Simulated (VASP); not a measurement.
Set up this calculation in VASP 6.6.1, as the native input.

* Task: single point
* Functional: PBEsol
* Potentials or basis: VASP PAW PBE potentials, release 64 (Ni)
* Cutoff: 520 eV
* k mesh: 12 × 12 × 17
* Occupations: fermi-dirac, width 0.05 eV
* Spin: collinear spin, ferromagnetic start
* Starting moments: [0.631, 0.679, 0.679] μB
* Dipole correction: no
* Further INCAR settings: ALGO = Normal; EDIFF = 1e-06; NBANDS = 26

The structure of Ni lies in POSCAR:

```
Ni
1.0
    3.9277595133      0.0000000000      0.0000000000
   -1.9638797566      3.4015395184      0.0000000000
    0.0000000000      0.0000000000      2.3786362171
Ni
3
Direct
    1.0000000000      1.0000000000      0.0000000000
    0.3333333333      0.6666666667      0.5000000000
    0.6666666667      0.3333333333      0.5000000000
```

This isn't the form of Ni at room conditions, which is fcc.

One way to write it, as run:

INCAR

```
  PREC = Accurate
  ENCUT = 520
  EDIFF = 1E-6
  ISMEAR = -1
  SIGMA = 0.05
  LREAL = False
  LASPH = True
  NELM = 150
  ALGO = Normal
  ISIF = 2
  LWAVE = False
  LCHARG = True
  ISPIN = 2
  MAGMOM = 0.631 0.679 0.679
  LORBIT = 11
  LMAXMIX = 4
  GGA = PS
  LELF = True
  LVHAR = True
  NBANDS = 26
```

KPOINTS

```
Automatic mesh
0
Gamma
  12 12 17
```

Potentials or basis: VASP PAW PBE potentials, release 64 (Ni).

Launch:

```sh
$ cat potpaw_PBE.64/Ni/POTCAR > POTCAR
$ mpirun -np 1 vasp_std > vasp.out
```

Results of the run:

```yaml
Pressure: -0.2 GPa
Net_moment: 1.82 μB per cell
Site_moments: Ni +0.58, +0.63 (each value once) μB
Valence_electrons_inside_the_program's_atomic_spheres: Ni 9.32, 9.41 (each value once)
```

Caveat: the PAW data sets were made with another functional, which shifts forces and pressure a little.

Wall time 5.4 min on 1 thread of Intel(R) Xeon(R) Platinum 8375C CPU @ 2.90GHz (Ice Lake), with other jobs on the host, peak memory 0.3 GiB.
